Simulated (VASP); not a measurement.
# Mn (Im-3m) in VASP: a series of runs

Runs on Mn. Level: PBE. Tasks: single point.

All numbers are computed with VASP 6.6.1; they aren't measurements. Logs are shortened: lines on timing, memory, paths and dates and some standing lists are left out, and cuts for length are marked.

**1. The cell of the first run**

The structure is cubic, space group Im-3m (No. 229). Conventional cell: a = 2.820 Å, b = 2.820 Å, c = 2.820 Å, α = 90.00°, β = 90.00°, γ = 90.00°. Mn (site symmetry m-3m) has 14 Mn at 2.44 to 2.82 Å within 3.2 Å.

**2. Single point, PBE, collinear spin, ferromagnetic start (volume scaled by 1.025)**

INCAR reads:

```
SYSTEM = Mn
ALGO = Normal
EDIFF = 1E-6
ENCUT = 520
GGA = PE
ISIF = 2
ISMEAR = -1
ISPIN = 2
LASPH = .True.
LCHARG = .True.
LELF = .True.
LMAXMIX = 4
LORBIT = 11
LREAL = .False.
LVHAR = .True.
LWAVE = .False.
MAGMOM = 4
NBANDS = 16
NELM = 150
PREC = Accurate
SIGMA = 0.03
```

KPOINTS reads:

```
k-points
0
Gamma
  20 20 20
  0 0 0
```

POSCAR reads:

```
Mn
1.0
   -1.4097509611      1.4097509611      1.4097509611
    1.4097509611     -1.4097509611      1.4097509611
    1.4097509611      1.4097509611     -1.4097509611
Mn
1
Direct
    0.0000000000      0.0000000000      0.0000000000
```

Potentials or basis: VASP PAW PBE potentials, release 64 (Mn_pv).

Run with:

```sh
cat potpaw_PBE.64/Mn_pv/POTCAR > POTCAR
mpirun -np 1 vasp_std > vasp.out
```

OUTCAR:

```text
SYSTEM = Mn
   EDIFF = 1E-6
   ENCUT = 520
   GGA = PE
   ISIF = 2
   ISMEAR = -1
   ISPIN = 2
   LASPH = .True.
   LORBIT = 11
   LREAL = .False.
   NELM = 150
   PREC = Accurate

 ion  position               nearest neighbor table
   1  0.000  0.000  0.000-

  LATTYP: Found a body centered cubic cell.
 ALAT       =     2.8195019222

  Lattice vectors:

 A1 = (  -1.4097509611,   1.4097509611,   1.4097509611)
 A2 = (   1.4097509611,  -1.4097509611,   1.4097509611)
 A3 = (   1.4097509611,   1.4097509611,  -1.4097509611)

Analysis of symmetry for initial positions (statically):
=====================================================================
 Subroutine PRICEL returns:
 Original cell was already a primitive cell.

 Routine SETGRP: Setting up the symmetry group for a
 body centered cubic supercell.

 Subroutine GETGRP returns: Found 48 space group operations
 (whereof 48 operations were pure point group operations)
 out of a pool of 48 trial point group operations.

The static configuration has the point symmetry O_h .

Analysis of symmetry for dynamics (positions and initial velocities):
=====================================================================
 Subroutine PRICEL returns:
 Original cell was already a primitive cell.

 Routine SETGRP: Setting up the symmetry group for a
 body centered cubic supercell.

 Subroutine GETGRP returns: Found 48 space group operations
 (whereof 48 operations were pure point group operations)
 out of a pool of 48 trial point group operations.

The dynamic configuration has the point symmetry O_h .

Analysis of structural, dynamic, and magnetic symmetry:
=====================================================================
 Subroutine PRICEL returns:
 Original cell was already a primitive cell.

 Routine SETGRP: Setting up the symmetry group for a
 body centered cubic supercell.

 Subroutine GETGRP returns: Found 48 space group operations
 (whereof 48 operations were pure point group operations)
 out of a pool of 48 trial point group operations.

The overall configuration has the point symmetry O_h .

 Subroutine INISYM returns: Found 48 space group operations
 (whereof 48 operations are pure point group operations),
 and found     1 'primitive' translations

----------------------------------------------------------------------------------------

                                     Primitive cell

  volume of cell :      11.2069

  direct lattice vectors                    reciprocal lattice vectors
    -1.409750961  1.409750961  1.409750961     0.000000000  0.354672573  0.354672573
     1.409750961 -1.409750961  1.409750961     0.354672573  0.000000000  0.354672573
     1.409750961  1.409750961 -1.409750961     0.354672573  0.354672573  0.000000000

  length of vectors
     2.441760291  2.441760291  2.441760291     0.501582762  0.501582762  0.501582762

  position of ions in fractional coordinates (direct lattice)
     0.000000000  0.000000000  0.000000000

  ion indices of the primitive-cell ions
   primitive index   ion index
                 1           1

----------------------------------------------------------------------------------------

 KPOINTS: k-points

Automatic generation of k-mesh.
 Grid dimensions read from file:
 generate k-points for:   20   20   20

 Generating k-lattice:

  Cartesian coordinates                     Fractional coordinates (reciprocal lattice)
     0.000000000  0.017733629  0.017733629     0.050000000  0.000000000  0.000000000
     0.017733629  0.000000000  0.017733629     0.000000000  0.050000000  0.000000000
     0.017733629  0.017733629  0.000000000     0.000000000  0.000000000  0.050000000

  Length of vectors
     0.025079138  0.025079138  0.025079138

  Shift w.r.t. Gamma in fractional coordinates (k-lattice)
     0.000000000  0.000000000  0.000000000

 Subroutine IBZKPT returns following result:
 ===========================================

 Found    256 irreducible k-points:

 Following reciprocal coordinates:
            Coordinates               Weight
  0.000000  0.000000  0.000000      1.000000
  0.050000  0.000000  0.000000     12.000000
  0.100000  0.000000  0.000000     12.000000
  0.150000  0.000000  0.000000     12.000000
  0.200000  0.000000  0.000000     12.000000
  0.250000  0.000000  0.000000     12.000000
[... 16 lines left out ...]
  0.200000  0.100000  0.000000     48.000000
  0.250000  0.100000  0.000000     48.000000
 [... further k-points ...]
   k-points           NKPTS =    256   k-points in BZ     NKDIM =    256   number of bands    NBANDS=     16
   number of dos      NEDOS =    301   number of ions     NIONS =      1
   total plane-waves  NPLWV =   5832
   dimension x,y,z NGX =    18 NGY =   18 NGZ =   18
   dimension x,y,z NGXF=    36 NGYF=   36 NGZF=   36
   ions per type =               1
   NGX,Y,Z   is equivalent  to a cutoff of  12.26, 12.26, 12.26 a.u.
   NGXF,Y,Z  is equivalent  to a cutoff of  24.51, 24.51, 24.51 a.u.
 SYSTEM =  Mn
   PREC   = accura    normal or accurate (medium, high low for compatibility)
   ISTART =      0    job   : 0-new  1-cont  2-samecut
   ICHARG =      2    charge: 1-file 2-atom 10-const
   ISPIN  =      2    spin polarized calculation?
   LNONCOLLINEAR =      F non collinear calculations
   LSORBIT =      F    spin-orbit coupling
   LASPH  =      T    aspherical Exc in radial PAW
   ENCUT  =  520.0 eV  38.22 Ry    6.18 a.u.   4.54  4.54  4.54*2*pi/ulx,y,z
   NELM   =    150;   NELMIN=  2; NELMDL= -5     # of ELM steps
   EDIFF  = 0.1E-05   stopping-criterion for ELM
   LREAL  =      F    real-space projection
   EDIFFG = 0.1E-04   stopping-criterion for IOM
   NSW    =      0    number of steps for IOM
   IBRION =     -1    ionic relax: 0-MD 1-quasi-New 2-CG
   NFREE  =      0    steps in history (QN), initial steepest desc. (CG)
   ISIF   =      2    stress and relaxation
   ISYM   =      2    0-nonsym 1-usesym 2-fastsym
   POTIM  = 0.5000    time-step for ionic-motion
   TEBEG  =    0.0;   TEEND  =   0.0 temperature during run
   PSTRESS=    0.0 pullay stress
   NELECT =      13.0000    total number of electrons
   NUPDOWN=      -1.0000    fix difference up-down
   EMIN   =  10.00;   EMAX   =-10.00  energy-range for DOS
   EFERMI =   0.00;   METHOD = LEGACY
   ISMEAR =    -1;   SIGMA  =   0.03  broadening in eV -4-tet -1-fermi 0-gaus
   EFERMI_NEDOS =   21; number of points for ismear=-14 and -15
   IALGO  =     38    algorithm
   IMIX   =      4    mixing-type and parameters
     AMIX     =   0.40;   BMIX     =  1.00
     AMIX_MAG =   1.60;   BMIX_MAG =  1.00
  volume/ion in A,a.u.               =      11.21        75.63
  Fermi-wavevector in a.u.,A,eV,Ry     =   1.720126  3.250566 40.257365  2.958833
  Thomas-Fermi vector in A             =   2.796624
   LORBIT       =     11    0 simple, 1 ext, 2 COOP (PROOUT), +10 PAW based schemes
   GGA     = PE    functional components
   LHFCALC =     F    Hartree Fock is set to
   AEXX    =    0.0000 exact exchange contribution
   IVDW    =     0    specifies the selected vdW correction
   LEPSILON=     F    determine dielectric tensor
   LRPA    =     F    only Hartree local field effects (RPA)
 spin polarized calculation
  energy-cutoff  :      520.00
  volume of cell :       11.21
 maximum number of plane-waves:       321
   NGX =  9   NGY =  9   NGZ =  9

 number of electron      13.0000021 magnetization       0.9186378

 Free energy of the ion-electron system (eV)
  ---------------------------------------------------
  ext. energy  EPLUGINS =         0.00000000
  ---------------------------------------------------
  free energy    TOTEN  =        -8.85004836 eV

  energy without entropy =       -8.84349170  energy(sigma->0) =       -8.84677003

 E-fermi :  10.1462     XC(G=0): -13.7625

 val. band max:       10.1451521046   @ k =   0.1500   0.1500   0.0000
 cond. band min:      10.1477493470   @ k =  -0.3000   0.3000   0.1500
 fundamental gap:      0.0025972424
 Fermi energy:        10.1462053212

 spin component 1

 k-point     1 :       0.0000    0.0000    0.0000
  band No.  band energies     occupation
      1     -38.2136      1.00000
      2     -38.2136      1.00000
      3     -38.2136      1.00000
      4       1.7375      1.00000
      5       8.4076      1.00000
      6       8.4076      1.00000
[... 8 lines left out ...]
     15      40.6201      0.00000
     16      44.3476      0.00000

 k-point     2 :       0.0500    0.0000    0.0000
  band No.  band energies     occupation
      1     -38.2302      1.00000
      2     -38.2189      1.00000
      3     -38.2137      1.00000
      4       1.8458      1.00000
      5       8.3715      1.00000
      6       8.4035      1.00000
[... 8 lines left out ...]
     15      40.8047      0.00000
     16      42.7431      0.00000

 k-point     3 :       0.1000    0.0000    0.0000
  band No.  band energies     occupation
      1     -38.2781      1.00000
      2     -38.2341      1.00000
      3     -38.2138      1.00000
      4       2.1644      1.00000
      5       8.2681      1.00000
      6       8.3824      1.00000
[... 8 lines left out ...]
     15      40.8553      0.00000
     16      41.1787      0.00000

 k-point     4 :       0.1500    0.0000    0.0000
  band No.  band energies     occupation
      1     -38.3522      1.00000
      2     -38.2578      1.00000
      3     -38.2140      1.00000
      4       2.6725      1.00000
      5       8.1100      1.00000
      6       8.3253      1.00000
[... 8 lines left out ...]
     15      39.4702      0.00000
     16      40.9863      0.00000
[... 324 lines left out ...]
 k-point    22 :       0.1500    0.1000   -0.0000
  band No.  band energies     occupation
      1     -38.4760      1.00000
      2     -38.2853      1.00000
      3     -38.2340      1.00000
      4       3.6071      1.00000
      5       7.9204      1.00000
      6       8.0383      1.00000
[... 8 lines left out ...]
     15      40.6946      0.00000
     16      41.5626      0.00000

 k-point    23 :       0.2000    0.1000    0.0000
  band No.  band energies     occupation
      1     -38.5660      1.00000
      2     -38.3214      1.00000
      3     -38.2361      1.00000
      4       4.3164      1.00000
      5       7.7117      1.00000
      6       7.9488      1.00000
[... 8 lines left out ...]
     15      40.4489      0.00000
     16      41.5795      0.00000

 k-point    24 :       0.2500    0.1000    0.0000
  band No.  band energies     occupation
      1     -38.6543      1.00000
      2     -38.3590      1.00000
      3     -38.2374      1.00000
      4       4.9565      1.00000
      5       7.5120      1.00000
      6       8.0046      1.00000
[... 8 lines left out ...]
     15      40.3206      0.00000
     16      41.8799      0.00000

 [... further k-points ...]

 spin component 2

 k-point     1 :       0.0000    0.0000    0.0000
  band No.  band energies     occupation
      1     -37.1658      1.00000
      2     -37.1658      1.00000
      3     -37.1658      1.00000
      4       1.8614      1.00000
      5       9.1708      1.00000
      6       9.1708      1.00000
[... 8 lines left out ...]
     15      42.1638      0.00000
     16      44.6376      0.00000

 k-point     2 :       0.0500    0.0000    0.0000
  band No.  band energies     occupation
      1     -37.1831      1.00000
      2     -37.1713      1.00000
      3     -37.1659      1.00000
      4       1.9701      1.00000
      5       9.1321      1.00000
      6       9.1649      1.00000
[... 8 lines left out ...]
     15      42.1202      0.00000
     16      43.1107      0.00000

 k-point     3 :       0.1000    0.0000    0.0000
  band No.  band energies     occupation
      1     -37.2330      1.00000
      2     -37.1870      1.00000
      3     -37.1661      1.00000
      4       2.2902      1.00000
      5       9.0213      1.00000
      6       9.1389      1.00000
[... 8 lines left out ...]
     15      41.2285      0.00000
     16      42.1826      0.00000

 k-point     4 :       0.1500    0.0000    0.0000
  band No.  band energies     occupation
      1     -37.3101      1.00000
      2     -37.2115      1.00000
      3     -37.1663      1.00000
      4       2.8022      1.00000
      5       8.8523      1.00000
      6       9.0742      1.00000
[... 8 lines left out ...]
     15      39.9744      0.00000
     16      42.3256      0.00000
[... 324 lines left out ...]
 k-point    22 :       0.1500    0.1000   -0.0000
  band No.  band energies     occupation
      1     -37.4389      1.00000
      2     -37.2401      1.00000
      3     -37.1870      1.00000
      4       3.7509      1.00000
      5       8.6461      1.00000
      6       8.7736      1.00000
[... 8 lines left out ...]
     15      41.6298      0.00000
     16      42.3750      0.00000

 k-point    23 :       0.2000    0.1000    0.0000
  band No.  band energies     occupation
      1     -37.5324      1.00000
      2     -37.2774      1.00000
      3     -37.1892      1.00000
      4       4.4892      1.00000
      5       8.4264      1.00000
      6       8.6548      1.00000
[... 8 lines left out ...]
     15      41.1939      0.00000
     16      42.5363      0.00000

 k-point    24 :       0.2500    0.1000    0.0000
  band No.  band energies     occupation
      1     -37.6241      1.00000
      2     -37.3163      1.00000
      3     -37.1906      1.00000
      4       5.1993      1.00000
      5       8.2139      1.00000
      6       8.6447      1.00000
[... 8 lines left out ...]
     15      41.0700      0.00000
     16      42.7524      0.00000

 [... further k-points ...]
[... 5 lines left out ...]
  --------------------------------------------------------------------------------------
  -------------------------------------------------------------------------------------
  Total       -0.3939257     -0.3939257     -0.3939257     -0.0000000      0.0000000     -0.0000000
  in kB      -56.3167676    -56.3167676    -56.3167676     -0.0000000      0.0000000     -0.0000000
  external PRESSURE =     -56.3167676 kB  Pullay stress =       0.0000000 kB

 VOLUME and BASIS-vectors are now :
 -----------------------------------------------------------------------------
  energy-cutoff  :      520.00
  volume of cell :       11.21
      direct lattice vectors                 reciprocal lattice vectors
    -1.409750961  1.409750961  1.409750961     0.000000000  0.354672573  0.354672573
     1.409750961 -1.409750961  1.409750961     0.354672573  0.000000000  0.354672573
     1.409750961  1.409750961 -1.409750961     0.354672573  0.354672573  0.000000000

 POSITION                                       TOTAL-FORCE (eV/Angst)
 -----------------------------------------------------------------------------------
      0.00000      0.00000      0.00000         0.000000      0.000000     -0.000000
 -----------------------------------------------------------------------------------
    total drift:                                0.000000      0.000000     -0.000000

  FREE ENERGIE OF THE ION-ELECTRON SYSTEM (eV)
  ---------------------------------------------------
  free  energy   TOTEN  =        -8.8500483611 eV

  energy  without entropy=       -8.8434916980  energy(sigma->0) =       -8.84677003

 total charge

# of ion       s       p       d       tot
------------------------------------------
    1        0.402   6.381   5.113  11.896

 magnetization (x)

# of ion       s       p       d       tot
------------------------------------------
    1       -0.005  -0.015   0.939   0.920
```

It took 37 s on 1 thread of Intel Xeon 6975P-C (Granite Rapids), shared host; peak memory 0.17 GiB.

What came out:

| Property | Result |
| --- | --- |
| Free energy | -8.8500 eV |
| Pressure | -5.6 GPa |
| Net moment | 0.92 μB per cell |
| Site moments | Mn +0.92 μB |
| Valence electrons inside the program's atomic spheres | Mn 11.90 |

Levels at points of the mesh, in eV from the Fermi level:
Spin up:
| k point | band 5 | band 6 | band 7 | band 8 | band 9 | band 10 |
| --- | --- | --- | --- | --- | --- | --- |
| (0.00, 0.00, 0.00) | -1.74 | -1.74 | -1.74 | -0.08 | -0.08 | 23.50 |
| (0.50, 0.00, 0.00) | -3.07 | -0.05 | 0.18 | 0.65 | 1.53 | 8.68 |
| (0.50, 0.50, 0.50) | -4.77 | 1.20 | 1.20 | 1.20 | 10.28 | 10.28 |
Spin down:
| k point | band 3 | band 4 | band 5 | band 6 | band 7 | band 8 | band 9 | band 10 |
| --- | --- | --- | --- | --- | --- | --- | --- | --- |
| (0.00, 0.00, 0.00) | -47.31 | -8.28 | -0.98 | -0.98 | -0.98 | 1.07 | 1.07 | 23.45 |
| (0.50, 0.00, 0.00) | -47.31 | -4.33 | -2.39 | 0.76 | 1.00 | 1.36 | 2.42 | 9.28 |
| (0.50, 0.50, 0.50) | -47.79 | -4.01 | -4.01 | 2.07 | 2.07 | 2.07 | 10.44 | 10.44 |

Caveat: the moment fell far below its start of 4 μB, so a state of higher moment may lie lower in energy.

**3. Single point, PBE, collinear spin, ferromagnetic start (volume scaled by 1.05)**

INCAR reads:

```
SYSTEM = Mn
ALGO = Normal ; EDIFF = 1E-6
ENCUT = 520 ; GGA = PE
ISIF = 2 ; ISMEAR = -1
ISPIN = 2 ; LASPH = .TRUE.
LCHARG = .FALSE. ; LMAXMIX = 4
LORBIT = 11 ; LREAL = .FALSE.
LWAVE = .FALSE. ; MAGMOM = 4
NBANDS = 16 ; NELM = 150
PREC = Accurate ; SIGMA = 0.03
```

KPOINTS reads:

```
k-points
0
G
  20 20 20
  0 0 0
```

POSCAR reads:

```
Mn
1.0
   -1.4211204114      1.4211204114      1.4211204114
    1.4211204114     -1.4211204114      1.4211204114
    1.4211204114      1.4211204114     -1.4211204114
Mn
1
Direct
    0.0000000000      0.0000000000      0.0000000000
```

Potentials or basis: VASP PAW PBE potentials, release 64 (Mn_pv).

Run with:

```sh
cat potpaw_PBE.64/Mn_pv/POTCAR > POTCAR
mpirun -np 1 vasp_std > vasp.out
```

Run time: 34 s. Hardware: 1 thread of Intel Xeon 6975P-C (Granite Rapids), shared host; peak memory 0.18 GiB.

The run converged. Its results:

* Free energy: -8.8361 eV
* Pressure: -10.7 GPa
* Band gap on the k mesh: zero (filled and empty bands overlap)
* Net moment: 0.96 μB per cell
* Site moments: Mn +0.97 μB
* Valence electrons inside the program's atomic spheres: Mn 11.85

Levels at points of the mesh, in eV from the Fermi level:
Spin up:
| k point | band 4 | band 5 | band 6 | band 7 | band 8 | band 9 | band 10 | band 11 |
| --- | --- | --- | --- | --- | --- | --- | --- | --- |
| (0.00, 0.00, 0.00) | -8.27 | -1.68 | -1.68 | -1.68 | -0.10 | -0.10 | 23.32 | 23.32 |
| (0.50, 0.00, 0.00) | -4.72 | -2.97 | -0.06 | 0.16 | 0.65 | 1.47 | 8.45 | 17.55 |
| (0.50, 0.50, 0.50) | -4.61 | -4.61 | 1.15 | 1.15 | 1.15 | 10.11 | 10.11 | 10.11 |
Spin down:
```
           k point  band 3  band 4  band 5  band 6  band 7  band 8  band 9  band 10
(0.00, 0.00, 0.00)  -47.26   -8.14   -0.88   -0.88   -0.88    1.12    1.12    23.27
(0.50, 0.00, 0.00)  -47.26   -4.17   -2.26    0.75    1.04    1.40    2.40     9.06
(0.50, 0.50, 0.50)  -47.70   -3.81   -3.81    2.06    2.06    2.06   10.27    10.27
```

Caveat: the moment fell far below its start of 4 μB, so a state of higher moment may lie lower in energy.
